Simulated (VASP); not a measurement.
# ZrS2 (P-1) in VASP: single point with r2SCAN

Aim: the single point of ZrS2 with r2SCAN.

All numbers are computed with VASP 6.6.1; they aren't measurements. Logs are shortened: lines on timing, memory, paths and dates and some standing lists are left out, and cuts for length are marked.

## Step 1: The cell of the first run

The typed cell holds 3 atoms: a = 3.752 Å, b = 3.682 Å, c = 6.261 Å, α = 88.99°, β = 89.89°, γ = 122.55°.

## Step 2: Single point, r2SCAN

POSCAR reads:

```
ZrS2
1.0
    3.7517046898     -0.0621376492      0.0039657427
   -1.9296651277      3.1356426162      0.0332992874
    0.0064900771      0.0666729753      6.2610753169
Zr S
1 2
Direct
    0.0000000000      0.0000000000      0.0000000000
    0.6666666667      0.3333333333      0.7620900300
    0.3333333333      0.6666666667      0.2379099700
```

INCAR.step1 reads:

```
SYSTEM = ZrS2
PREC = Accurate
ENCUT = 550
ISMEAR = 0
SIGMA = 0.01
LREAL = .False.
LASPH = .True.
NELM = 120
NBANDS = 19
GGA = PE
ALGO = Normal
EDIFF = 1E-5
LWAVE = .True.
LCHARG = .False.
GGA_COMPAT = .False.
```

INCAR.step2 reads:

```
SYSTEM = ZrS2
PREC = Accurate
ENCUT = 550
EDIFF = 1E-6
ISMEAR = 0
SIGMA = 0.01
LREAL = .False.
LASPH = .True.
NELM = 120
ALGO = Normal
ISIF = 2
LWAVE = .False.
LCHARG = .True.
METAGGA = R2SCAN
LMIXTAU = .True.
LELF = .True.
LVHAR = .True.
NBANDS = 19
ISTART = 1
GGA_COMPAT = .False.
```

KPOINTS reads:

```
regular mesh
0
Gamma
  3 3 1
  0 0 0
```

Potentials or basis: VASP PAW PBE potentials, release 64 (Zr_sv, S).

The run is started by

```
cat potpaw_PBE.64/Zr_sv/POTCAR potpaw_PBE.64/S/POTCAR > POTCAR
cp INCAR.step1 INCAR
mpirun -np 1 vasp_std > vasp.out
cp INCAR.step2 INCAR
mpirun -np 1 vasp_std > vasp.out
```

OUTCAR:

```text
SYSTEM = ZrS2
   PREC = Accurate
   ENCUT = 550
   EDIFF = 1E-6
   ISMEAR = 0
   LREAL = .False.
   LASPH = .True.
   NELM = 120
   ISIF = 2
   METAGGA = R2SCAN
   ISTART = 1

 ion  position               nearest neighbor table
   1  0.000  0.000  0.000-   2 2.57   3 2.57   2 2.58   3 2.58   2 2.62   3 2.62
   2  0.667  0.333  0.762-   1 2.57   1 2.58   1 2.62
   3  0.333  0.667  0.238-   1 2.57   1 2.58   1 2.62

  LATTYP: Found a triclinic cell.
 ALAT       =     3.5731848022
 B/A-ratio  =     1.0501055881
 C/A-ratio  =     1.7523397224
 COS(alpha) =     0.0019168817
 COS(beta)  =     0.0201161595
 COS(gamma) =     0.4956167178

  Lattice vectors:

 A1 = (  -1.8220395621,  -3.0735049670,  -0.0372650301)
 A2 = (  -3.7517046898,   0.0621376492,  -0.0039657427)
 A3 = (  -0.0064900771,  -0.0666729753,  -6.2610753169)

Analysis of symmetry for initial positions (statically):
=====================================================================
 Subroutine PRICEL returns:
 Original cell was already a primitive cell.

 Routine SETGRP: Setting up the symmetry group for a
 triclinic supercell.

 Subroutine GETGRP returns: Found  2 space group operations
 (whereof  2 operations were pure point group operations)
 out of a pool of  2 trial point group operations.

The static configuration has the point symmetry S_2 .

Analysis of symmetry for dynamics (positions and initial velocities):
=====================================================================
 Subroutine PRICEL returns:
 Original cell was already a primitive cell.

 Routine SETGRP: Setting up the symmetry group for a
 triclinic supercell.

 Subroutine GETGRP returns: Found  2 space group operations
 (whereof  2 operations were pure point group operations)
 out of a pool of  2 trial point group operations.

The dynamic configuration has the point symmetry S_2 .

 Subroutine INISYM returns: Found  2 space group operations
 (whereof  2 operations are pure point group operations),
 and found     1 'primitive' translations

----------------------------------------------------------------------------------------

                                     Primitive cell

  volume of cell :      72.8957

  direct lattice vectors                    reciprocal lattice vectors
     3.751704690 -0.062137649  0.003965743     0.269292792  0.165743690 -0.002044115
    -1.929665128  3.135642616  0.033299287     0.005340687  0.322237037 -0.003436976
     0.006490077  0.066672975  6.261075317    -0.000198973 -0.001818787  0.159736548

  length of vectors
     3.752221328  3.681979218  6.261433664     0.316217894  0.322299618  0.159747026

  position of ions in fractional coordinates (direct lattice)
     0.000000000  0.000000000  0.000000000
     0.666666667  0.333333333  0.762090030
     0.333333333  0.666666667  0.237909970

  ion indices of the primitive-cell ions
   primitive index   ion index
                 1           1
                 2           2
                 3           3

----------------------------------------------------------------------------------------

 KPOINTS: regular mesh

Automatic generation of k-mesh.
 Grid dimensions read from file:
 generate k-points for:    3    3    1

 Generating k-lattice:

  Cartesian coordinates                     Fractional coordinates (reciprocal lattice)
     0.089764264  0.055247897 -0.000681372     0.333333333  0.000000000  0.000000000
     0.001780229  0.107412346 -0.001145659    -0.000000000  0.333333333 -0.000000000
    -0.000198973 -0.001818787  0.159736548     0.000000000  0.000000000  1.000000000

  Length of vectors
     0.105405965  0.107433206  0.159747026

  Shift w.r.t. Gamma in fractional coordinates (k-lattice)
     0.000000000  0.000000000  0.000000000

 Subroutine IBZKPT returns following result:
 ===========================================

 Found      5 irreducible k-points:

 Following reciprocal coordinates:
            Coordinates               Weight
  0.000000  0.000000  0.000000      1.000000
  0.333333  0.000000 -0.000000      2.000000
 -0.000000  0.333333 -0.000000      2.000000
  0.333333  0.333333 -0.000000      2.000000
 -0.333333  0.333333 -0.000000      2.000000
   k-points           NKPTS =      5   k-points in BZ     NKDIM =      5   number of bands    NBANDS=     19
   number of dos      NEDOS =    301   number of ions     NIONS =      3
   total plane-waves  NPLWV =  40320
   dimension x,y,z NGX =    30 NGY =   28 NGZ =   48
   dimension x,y,z NGXF=    60 NGYF=   56 NGZF=   96
   ions per type =               1   2
   NGX,Y,Z   is equivalent  to a cutoff of  13.29, 12.64, 12.74 a.u.
   NGXF,Y,Z  is equivalent  to a cutoff of  26.58, 25.28, 25.49 a.u.
 SYSTEM =  ZrS2
   PREC   = accura    normal or accurate (medium, high low for compatibility)
   ISTART =      1    job   : 0-new  1-cont  2-samecut
   ICHARG =      0    charge: 1-file 2-atom 10-const
   ISPIN  =      1    spin polarized calculation?
   LNONCOLLINEAR =      F non collinear calculations
   LSORBIT =      F    spin-orbit coupling
   LASPH  =      T    aspherical Exc in radial PAW
   ENCUT  =  550.0 eV  40.42 Ry    6.36 a.u.   7.18  7.04 11.97*2*pi/ulx,y,z
   NELM   =    120;   NELMIN=  2; NELMDL=  0     # of ELM steps
   EDIFF  = 0.1E-05   stopping-criterion for ELM
   LREAL  =      F    real-space projection
[... 7 lines left out ...]
   TEBEG  =    0.0;   TEEND  =   0.0 temperature during run
   PSTRESS=    0.0 pullay stress
   NELECT =      24.0000    total number of electrons
   NUPDOWN=      -1.0000    fix difference up-down
   EMIN   =  10.00;   EMAX   =-10.00  energy-range for DOS
   EFERMI =   0.00;   METHOD = LEGACY
   ISMEAR =     0;   SIGMA  =   0.01  broadening in eV -4-tet -1-fermi 0-gaus
   EFERMI_NEDOS =   21; number of points for ismear=-14 and -15
   IALGO  =     38    algorithm
   IMIX   =      4    mixing-type and parameters
     AMIX     =   0.40;   BMIX     =  1.00
     AMIX_MAG =   1.60;   BMIX_MAG =  1.00
  volume/ion in A,a.u.               =      24.30       163.97
  Fermi-wavevector in a.u.,A,eV,Ry     =   1.130433  2.136208 17.386586  1.277878
  Thomas-Fermi vector in A             =   2.267129
   LORBIT       =      0    0 simple, 1 ext, 2 COOP (PROOUT), +10 PAW based schemes
   METAGGA = R2SCAN    functional components
   LHFCALC =     F    Hartree Fock is set to
   AEXX    =    0.0000 exact exchange contribution
   IVDW    =     0    specifies the selected vdW correction
   LEPSILON=     F    determine dielectric tensor
   LRPA    =     F    only Hartree local field effects (RPA)
 non-spin polarized calculation
 Gauss-broadening in eV      SIGMA  =   0.01
  energy-cutoff  :      550.00
  volume of cell :       72.90
 maximum number of plane-waves:      2139
 NGX is ok and might be reduce to    30
   NGX = 15   NGY = 15   NGZ = 23

 number of electron      24.0000001 magnetization

 Free energy of the ion-electron system (eV)
  ---------------------------------------------------
  ext. energy  EPLUGINS =         0.00000000
  ---------------------------------------------------
  free energy    TOTEN  =       -44.01700273 eV

  energy without entropy =      -44.01700273  energy(sigma->0) =      -44.01700273

 E-fermi :   3.9110     XC(G=0):  -9.7242

 val. band max:        3.8164998826   @ k =   0.0000   0.0000   0.0000
 cond. band min:       5.1381084844   @ k =  -0.3333   0.3333  -0.0000
 fundamental gap:      1.3216086018
 Fermi energy:         3.9109704933

 k-point     1 :       0.0000    0.0000    0.0000
  band No.  band energies     occupation
      1     -47.1066      2.00000
      2     -24.4732      2.00000
      3     -24.2779      2.00000
      4     -24.2530      2.00000
      5      -9.3351      2.00000
      6      -8.0328      2.00000
[... 11 lines left out ...]
     18      10.1223      0.00000
     19      10.2736      0.00000

 k-point     2 :       0.3333    0.0000   -0.0000
  band No.  band energies     occupation
      1     -47.0910      2.00000
      2     -24.4672      2.00000
      3     -24.4263      2.00000
      4     -24.3123      2.00000
      5      -8.4932      2.00000
      6      -8.1179      2.00000
[... 11 lines left out ...]
     18      11.7567      0.00000
     19      12.3583      0.00000

 k-point     3 :      -0.0000    0.3333   -0.0000
  band No.  band energies     occupation
      1     -47.0896      2.00000
      2     -24.4735      2.00000
      3     -24.4210      2.00000
      4     -24.3231      2.00000
      5      -8.4834      2.00000
      6      -8.0764      2.00000
[... 11 lines left out ...]
     18      11.6487      0.00000
     19      12.2830      0.00000

 k-point     4 :       0.3333    0.3333   -0.0000
  band No.  band energies     occupation
      1     -47.0842      2.00000
      2     -24.4580      2.00000
      3     -24.4356      2.00000
      4     -24.4038      2.00000
      5      -8.1298      2.00000
      6      -8.0431      2.00000
[... 11 lines left out ...]
     18      11.8707      0.00000
     19      13.7554      0.00000

 k-point     5 :      -0.3333    0.3333   -0.0000
  band No.  band energies     occupation
      1     -47.0943      2.00000
      2     -24.4572      2.00000
      3     -24.4337      2.00000
      4     -24.2861      2.00000
      5      -8.5708      2.00000
      6      -8.1291      2.00000
[... 11 lines left out ...]
     18      11.8063      0.00000
     19      12.3467      0.00000

------------------------ aborting loop because EDIFF is reached ----------------------------------------

  FORCE on cell =-STRESS in cart. coord.  units (eV):
  Direction    XX          YY          ZZ          XY          YZ          ZX
  --------------------------------------------------------------------------------------
  -------------------------------------------------------------------------------------
  Total       -0.6621370      1.4878122     -2.7472238      1.0469643     -0.3342668     -0.2790108
  in kB      -14.5531427     32.7007013    -60.3813728     23.0112830     -7.3468668     -6.1323932
  external PRESSURE =     -14.0779380 kB  Pullay stress =       0.0000000 kB

 VOLUME and BASIS-vectors are now :
 -----------------------------------------------------------------------------
  energy-cutoff  :      550.00
  volume of cell :       72.90
      direct lattice vectors                 reciprocal lattice vectors
     3.751704690 -0.062137649  0.003965743     0.269292792  0.165743690 -0.002044115
    -1.929665128  3.135642616  0.033299287     0.005340687  0.322237037 -0.003436976
     0.006490077  0.066672975  6.261075317    -0.000198973 -0.001818787  0.159736548

 POSITION                                       TOTAL-FORCE (eV/Angst)
 -----------------------------------------------------------------------------------
      0.00000      0.00000      0.00000        -0.000000     -0.000000      0.000000
      1.86286      1.05460      4.78525         0.102565      0.092238      0.566290
     -0.03433      2.08558      1.51309        -0.102565     -0.092238     -0.566290
 -----------------------------------------------------------------------------------
    total drift:                                0.000000     -0.000000      0.000000

  FREE ENERGIE OF THE ION-ELECTRON SYSTEM (eV)
  ---------------------------------------------------
  free  energy   TOTEN  =       -44.0170027288 eV

  energy  without entropy=      -44.0170027288  energy(sigma->0) =      -44.01700273
```

It took 42 s on 1 thread of AMD EPYC 9R14, shared host; peak memory 0.17 GiB.

Results:

* Free energy: -44.0170 eV
* Pressure: -1.4 GPa
* Largest force: 0.583 eV/Å
* Band gap on the k mesh: 1.32 eV, indirect (least direct gap 1.54 eV)

Forces in eV/Å, atoms in the order of the input:
```
Zr   0.000  0.000  0.000
S    0.103  0.092  0.566
S   -0.103 -0.092 -0.566
```

Caveat: the k points lie up to 1.00 Å⁻¹ apart; the PAW data sets were made with another functional, which shifts forces and pressure a little. r2SCAN opens gaps a little over a GGA but as a rule still falls short of measured ones.
